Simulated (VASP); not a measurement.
# Pt (Im-3m) in VASP: further runs, part 2 of 2

VASP 6.6.1. The steps go on from the part before.

### 4 Single point, HSE06

File POSCAR:

```
Pt
1.0
   -1.5518799051      1.5518799051      1.5518799051
    1.5518799051     -1.5518799051      1.5518799051
    1.5518799051      1.5518799051     -1.5518799051
Pt
1
Direct
    0.0000000000      0.0000000000      0.0000000000
```

File INCAR.step1:

```
ALGO = Normal
EDIFF = 1E-5
ENCUT = 430
GGA = PE
GGA_COMPAT = False
ISIF = 2
ISMEAR = -1
LASPH = True
LREAL = False
LWAVE = True
NBANDS = 15
NELM = 120
PREC = Accurate
SIGMA = 0.05
```

File INCAR.step2:

```
ALGO = Normal
EDIFF = 1E-6
ENCUT = 430
GGA = PE
GGA_COMPAT = False
HFSCREEN = 0.2079
ISIF = 2
ISMEAR = -1
ISTART = 1
LASPH = True
LCHARG = True
LELF = True
LHFCALC = True
LREAL = False
LVHAR = True
LWAVE = False
NBANDS = 15
NELM = 120
PREC = Accurate
PRECFOCK = Normal
SIGMA = 0.05
```

File KPOINTS:

```
k-points
0
Gamma
  8 8 8
```

Run with:

```
$ cat potpaw_PBE.64/Pt_sv_GW/POTCAR > POTCAR
$ cp INCAR.step1 INCAR
$ mpirun -np 1 vasp_std > vasp.out
$ cp INCAR.step2 INCAR
$ mpirun -np 1 vasp_std > vasp.out
```

It took 20 min on 1 thread of Intel Xeon Platinum 8488C (Sapphire Rapids), shared host; peak memory 0.23 GiB.

The run converged. Its results:

* Free energy: -5.3737 eV
* Pressure: 6.4 GPa
* Band gap on the k mesh: zero (bands 9 and 10 overlap by 3.12 eV)

Levels at points of the mesh, in eV from the Fermi level:
```tsv
k point	band 6	band 7	band 8	band 9	band 10	band 11	band 12	band 13
(0.00, 0.00, 0.00)	-4.48	-4.48	-4.48	-1.90	-1.90	18.17	18.17	18.17
(0.50, 0.00, 0.00)	-6.21	-1.97	-1.41	0.24	1.34	7.93	14.30	17.71
(0.50, 0.50, 0.50)	-7.80	0.59	0.59	0.59	8.70	8.70	8.70	15.33
```

Caveat: the cell stands under pressure; the PAW data sets were made with another functional, which shifts forces and pressure a little; spin-orbit coupling is left out, which moves the levels of the heavy elements.

### 5 Relaxation of cell and atoms, HSE06

This run uses another cell than the first one, of 15.90 Å³/atom.

File POSCAR:

```
Pt
1.0
   -1.5842200000      1.5842200000      1.5842200000
    1.5842200000     -1.5842200000      1.5842200000
    1.5842200000      1.5842200000     -1.5842200000
Pt
1
Direct
    0.0000000000      0.0000000000      0.0000000000
```

File INCAR.step1:

```
SYSTEM = Pt
ALGO = Normal ; EDIFF = 1E-5
ENCUT = 600 ; GGA = PE
ISMEAR = -1 ; LASPH = .True.
LCHARG = .False. ; LREAL = .False.
LWAVE = .True. ; NBANDS = 11
NELM = 80 ; PREC = Accurate
SIGMA = 0.05
```

File INCAR.step2:

```
SYSTEM = Pt
ALGO = Normal ; EDIFF = 1E-6
EDIFFG = -0.01 ; ENCUT = 600
GGA = PE ; HFSCREEN = 0.2079
IBRION = 2 ; ISIF = 3
ISMEAR = -1 ; ISTART = 1
LASPH = .True. ; LCHARG = .False.
LHFCALC = .True. ; LREAL = .False.
LWAVE = .False. ; NELM = 80
NSW = 60 ; PREC = Accurate
PRECFOCK = Normal ; SIGMA = 0.05
```

File KPOINTS:

```
k-points
0
Gamma
  6 6 6
  0 0 0
```

Potentials or basis: VASP PAW PBE potentials, release 64 (Pt).

Run with:

```
$ cat potpaw_PBE.64/Pt/POTCAR > POTCAR
$ cp INCAR.step1 INCAR
$ mpirun -np 1 vasp_std > vasp.out
$ cp INCAR.step2 INCAR
$ mpirun -np 1 vasp_std > vasp.out
```

It took 64 min on 1 thread of Oxide Virtual Turin-like, shared host; peak memory 0.23 GiB.

Results (log left out):

* Free energy: -6.8587 eV
* Relaxed volume: 15.35 Å³/atom
* Relaxed cell: a = 2.712 Å, b = 2.712 Å, c = 2.712 Å, α = 109.47°, β = 109.47°, γ = 109.47°
* Space group after relaxing (to 0.1 Å): Im-3m (No. 229)
* Energy gained by relaxing: 15.6 meV/atom
* Ionic steps: 4
* Pressure after relaxing: 0.0 GPa
* Band gap on the k mesh: zero (bands 5 and 6 overlap by 2.88 eV)

Step by step:
```csv
step,energy change (eV),largest force (eV/Å),pressure (GPa),volume (Å³)
1,0.0000,0.0000,-8.63,15.90
2,0.1009,0.0000,30.82,14.01
3,-0.0155,0.0000,-0.30,15.36
4,-0.0156,0.0000,-0.04,15.35
```

Final structure:
```xyz
1
Lattice="-1.5656 1.5656 1.5656 1.5656 -1.5656 1.5656 1.5656 1.5656 -1.5656" Properties=species:S:1:pos:R:3 pbc="T T T"
Pt    0.0000    3.1312    0.0000
```

Levels at points of the mesh, in eV from the Fermi level:
```csv
k point,band 2,band 3,band 4,band 5,band 6,band 7,band 8,band 9
"(0.00, 0.00, 0.00)",-3.99,-3.99,-3.99,-1.43,-1.43,18.75,18.75,18.75
"(0.50, 0.00, 0.00)",-5.59,-1.51,-0.95,0.71,1.58,8.03,14.78,17.89
"(0.50, 0.50, 0.50)",-7.08,0.98,0.98,0.98,9.02,9.02,9.02,15.28
```

Caveat: the k points lie up to 0.47 Å⁻¹ apart in the final cell, too coarse for converged energies and pressures of a metal; the PAW data sets were made with another functional, which shifts forces and pressure a little; spin-orbit coupling is left out, which moves the levels of the heavy elements.

### 6 Relaxation of cell and atoms, PBE-based screened hybrid with 25 % exact exchange

This run uses another cell than the first one, of 15.90 Å³/atom.

POSCAR is that of step 5.

File INCAR.step1:

```
SYSTEM = Pt
PREC = Accurate
ENCUT = 600
EDIFF = 1E-5
ISMEAR = -1
SIGMA = 0.05
LREAL = .FALSE.
LASPH = .TRUE.
NELM = 80
ALGO = Normal
LWAVE = .TRUE.
LCHARG = .FALSE.
GGA = PE
NBANDS = 11
```

File INCAR.step2:

```
SYSTEM = Pt
PREC = Accurate
ENCUT = 600
EDIFF = 1E-6
ISMEAR = -1
SIGMA = 0.05
LREAL = .FALSE.
LASPH = .TRUE.
NELM = 80
ALGO = Normal
ISIF = 3
LWAVE = .FALSE.
LCHARG = .FALSE.
GGA = PE
LHFCALC = .TRUE.
AEXX = 0.25
HFSCREEN = 0.3
PRECFOCK = Normal
IBRION = 2
NSW = 60
EDIFFG = -0.01
ISTART = 1
```

File KPOINTS:

```
regular mesh
0
G
  6 6 6
  0 0 0
```

Potentials or basis: VASP PAW PBE potentials, release 64 (Pt).

Run with:

```
$ cat potpaw_PBE.64/Pt/POTCAR > POTCAR
$ cp INCAR.step1 INCAR
$ mpirun -np 1 vasp_std > vasp.out
$ cp INCAR.step2 INCAR
$ mpirun -np 1 vasp_std > vasp.out
```

OUTCAR:

```text
SYSTEM = Pt
   PREC = Accurate
   ENCUT = 600
   EDIFF = 1E-6
   ISMEAR = -1
   LREAL = .FALSE.
   LASPH = .TRUE.
   NELM = 80
   ISIF = 3
   GGA = PE
   LHFCALC = .TRUE.
   AEXX = 0.25
   HFSCREEN = 0.3
   PRECFOCK = Normal
   IBRION = 2
   NSW = 60
   EDIFFG = -0.01
   ISTART = 1

 ion  position               nearest neighbor table
   1  0.000  0.000  0.000-

  LATTYP: Found a body centered cubic cell.
 ALAT       =     3.1684400000

  Lattice vectors:

 A1 = (  -1.5842200000,   1.5842200000,   1.5842200000)
 A2 = (   1.5842200000,  -1.5842200000,   1.5842200000)
 A3 = (   1.5842200000,   1.5842200000,  -1.5842200000)

Analysis of symmetry for initial positions (statically):
=====================================================================
 Subroutine PRICEL returns:
 Original cell was already a primitive cell.

 Routine SETGRP: Setting up the symmetry group for a
 body centered cubic supercell.

 Subroutine GETGRP returns: Found 48 space group operations
 (whereof 48 operations were pure point group operations)
 out of a pool of 48 trial point group operations.

The static configuration has the point symmetry O_h .

Analysis of symmetry for dynamics (positions and initial velocities):
=====================================================================
 Subroutine PRICEL returns:
 Original cell was already a primitive cell.

 Routine SETGRP: Setting up the symmetry group for a
 body centered cubic supercell.

 Subroutine GETGRP returns: Found 48 space group operations
 (whereof 48 operations were pure point group operations)
 out of a pool of 48 trial point group operations.

The dynamic configuration has the point symmetry O_h .

 Subroutine INISYM returns: Found 48 space group operations
 (whereof 48 operations are pure point group operations),
 and found     1 'primitive' translations

[... 116 lines left out ...]
   HFSCREEN=    0.3000 screening length (either q_TF or 0.3 A-1)
   HFSCREENC=   0.3000 screening length for correlation (either q_TF or 0.3 A-1)
   ENCUTFOCK=  -1.0 apply spherical cutoff to Coloumb kernel
   IVDW    =     0    specifies the selected vdW correction
   LEPSILON=     F    determine dielectric tensor
   LRPA    =     F    only Hartree local field effects (RPA)
 conjugate gradient relaxation of ions
 non-spin polarized calculation
  energy-cutoff  :      600.00
  volume of cell :       15.90
 maximum number of plane-waves:       555
 NGX is ok and might be reduce to    24

--------------------------------------- Ionic step        1  -------------------------------------------

 number of electron       9.9999999 magnetization

 Free energy of the ion-electron system (eV)
  ---------------------------------------------------
  ext. energy  EPLUGINS =         0.00000000
  ---------------------------------------------------
  free energy    TOTEN  =        -6.66794068 eV

  energy without entropy =       -6.66401948  energy(sigma->0) =       -6.66598008

------------------------ aborting loop because EDIFF is reached ----------------------------------------

  FORCE on cell =-STRESS in cart. coord.  units (eV):
  Direction    XX          YY          ZZ          XY          YZ          ZX
  --------------------------------------------------------------------------------------
  -------------------------------------------------------------------------------------
  Total       -0.7849181     -0.7849181     -0.7849181      0.0000000      0.0000000      0.0000000
  in kB      -79.0730417    -79.0730417    -79.0730417      0.0000000      0.0000000      0.0000000
  external PRESSURE =     -79.0730417 kB  Pullay stress =       0.0000000 kB
[... 22 lines left out ...]
--------------------------------------- Ionic step        2  -------------------------------------------

 number of electron       9.9999999 magnetization

 E-fermi :  11.4654     XC(G=0): -11.4041

 val. band max:       11.2060119875   @ k =   0.3333   0.0000   0.0000
 cond. band min:      11.5834801093   @ k =  -0.3333   0.5000   0.1667
 fundamental gap:      0.3774681218
 Fermi energy:        11.4654021757

 k-point     1 :       0.0000    0.0000    0.0000
  band No.  band energies     occupation
      1       0.4051      2.00000
      2       7.1215      2.00000
      3       7.1215      2.00000
      4       7.1215      2.00000
      5      10.0081      2.00000
      6      10.0081      2.00000
      7      30.0276      0.00000
      8      30.0276      0.00000
      9      30.0276      0.00000
[... 247 lines left out ...]
--------------------------------------- Ionic step        4  -------------------------------------------

 number of electron      10.0000001 magnetization

 Free energy of the ion-electron system (eV)
  ---------------------------------------------------
  ext. energy  EPLUGINS =         0.00000000
  ---------------------------------------------------
  free energy    TOTEN  =        -6.68105881 eV

  energy without entropy =       -6.67730130  energy(sigma->0) =       -6.67918006

 E-fermi :   9.8893     XC(G=0): -11.0189

 val. band max:        9.6671613927   @ k =   0.3333   0.0000   0.0000
 cond. band min:      10.0052999592   @ k =  -0.3333   0.5000   0.1667
 fundamental gap:      0.3381385665
 Fermi energy:         9.8893482170

 k-point     1 :       0.0000    0.0000    0.0000
  band No.  band energies     occupation
      1      -0.1957      2.00000
      2       6.0592      2.00000
      3       6.0592      2.00000
      4       6.0592      2.00000
      5       8.5928      2.00000
      6       8.5928      2.00000
      7      28.4809      0.00000
      8      28.4809      0.00000
      9      28.4809      0.00000
[... 206 lines left out ...]
  FREE ENERGIE OF THE ION-ELECTRON SYSTEM (eV)
  ---------------------------------------------------
  free  energy   TOTEN  =        -6.6810588146 eV

  energy  without entropy=       -6.6773012965  energy(sigma->0) =       -6.67918006

 reached required accuracy - stopping structural energy minimisation
```

OSZICAR.step1:

```text
N       E                     dE             d eps       ncg     rms          rms(c)
DAV:   1     0.433708529440E+02    0.43371E+02   -0.58307E+03   352   0.959E+02
DAV:   2    -0.564060317046E+01   -0.49011E+02   -0.47163E+02   394   0.184E+02
DAV:   3    -0.633760028214E+01   -0.69700E+00   -0.69310E+00   417   0.217E+01
DAV:   4    -0.634047933042E+01   -0.28790E-02   -0.28789E-02   409   0.159E+00
DAV:   5    -0.634050392305E+01   -0.24593E-04   -0.24591E-04   418   0.141E-01    0.107E+01
DAV:   6    -0.602914348264E+01    0.31136E+00   -0.75436E-01   379   0.687E+00    0.573E+00
DAV:   7    -0.600664266359E+01    0.22501E-01   -0.59115E-02   400   0.189E+00    0.255E+00
DAV:   8    -0.600406299293E+01    0.25797E-02   -0.18037E-03   388   0.285E-01    0.212E-01
DAV:   9    -0.600393202202E+01    0.13097E-03   -0.64425E-04   400   0.200E-01    0.146E-02
DAV:  10    -0.600393555096E+01   -0.35289E-05   -0.49015E-06   251   0.250E-02
   1 F= -.60039356E+01 E0= -.60007174E+01  d E =-.643636E-02
```

Run time: 53 min. Hardware: 1 thread of Oxide Virtual Turin-like, shared host; peak memory 0.23 GiB.

Results:

```
Free energy                           : -6.6811 eV
Relaxed volume                        : 15.39 Å³/atom
Relaxed cell                          : a = 2.714 Å, b = 2.714 Å, c = 2.714 Å, α = 109.47°, β = 109.47°, γ = 109.47°
Space group after relaxing (to 0.1 Å) : Im-3m (No. 229)
Energy gained by relaxing             : 13.1 meV/atom
Ionic steps                           : 4
Pressure after relaxing               : -0.1 GPa
Band gap on the k mesh                : zero (bands 5 and 6 overlap by 2.68 eV)
```

Step by step:
```csv
step,energy change (eV),largest force (eV/Å),pressure (GPa),volume (Å³)
1,0.0000,0.0000,-7.91,15.90
2,0.0822,0.0000,27.21,14.16
3,-0.0131,0.0000,-0.24,15.41
4,-0.0131,0.0000,-0.05,15.39
```

Final structure:
```
CELL_PARAMETERS angstrom
-1.56707 1.56707 1.56707
1.56707 -1.56707 1.56707
1.56707 1.56707 -1.56707
ATOMIC_POSITIONS crystal
Pt 0.00000 0.00000 0.00000
```

Caveat: the k points lie up to 0.47 Å⁻¹ apart in the final cell, too coarse for converged energies and pressures of a metal; the PAW data sets were made with another functional, which shifts forces and pressure a little; spin-orbit coupling is left out, which moves the levels of the heavy elements.

### 7 Summary

```tsv
task	level	potentials or basis	spin	cell	k mesh	cutoff (eV)	grid for exact exchange (PRECFOCK)	share of exact exchange	screening parameter	gap on the mesh (eV)	pressure (GPa)	relaxed volume (Å³/atom)
single point	PBE0	VASP PAW PBE potentials, release 64 (Pt)	off	a = 2.688 Å, angles 109.5°, 1 atom	8 × 8 × 8	520	Normal	0.25	-	none	9.0	-
single point	r2SCAN	VASP PAW PBE potentials, release 64 (Pt_sv_GW)	non-collinear, zero start, SOC	a = 2.744 Å, angles 109.5°, 1 atom	9 × 9 × 9	630	-	-	-	-	-6.0	-
single point	HSE06	VASP PAW PBE potentials, release 64 (Pt_sv_GW)	off	a = 2.688 Å, angles 109.5°, 1 atom	8 × 8 × 8	430	Normal	0.25	0.2079 1/Å	none	6.4	-
relaxation of cell and atoms	HSE06	VASP PAW PBE potentials, release 64 (Pt)	off	relaxed from a = 2.744 Å, angles 109.5°, 1 atom	6 × 6 × 6	600	Normal	0.25	0.2079 1/Å	none	0.0	15.35
relaxation of cell and atoms	PBE-based screened hybrid with 25 % exact exchange	VASP PAW PBE potentials, release 64 (Pt)	off	relaxed from a = 2.744 Å, angles 109.5°, 1 atom	6 × 6 × 6	600	Normal	0.25	0.3 1/Å	none	-0.1	15.39
```

Alike in all rows: smearing fermi-dirac 0.05 eV.

Caveats: some runs use coarse meshes; the PAW data sets were made with another functional, which shifts forces and pressure a little; spin-orbit coupling is left out, which moves the levels of the heavy elements (at least some runs); the cell stands under pressure (at least some runs); the cell stands under tension (at least some runs).

Total energies depend on the potentials used, so only differences within one code and one set of settings carry meaning.

The gap in the log of VASP goes by the Fermi energy; the results here count the filled bands.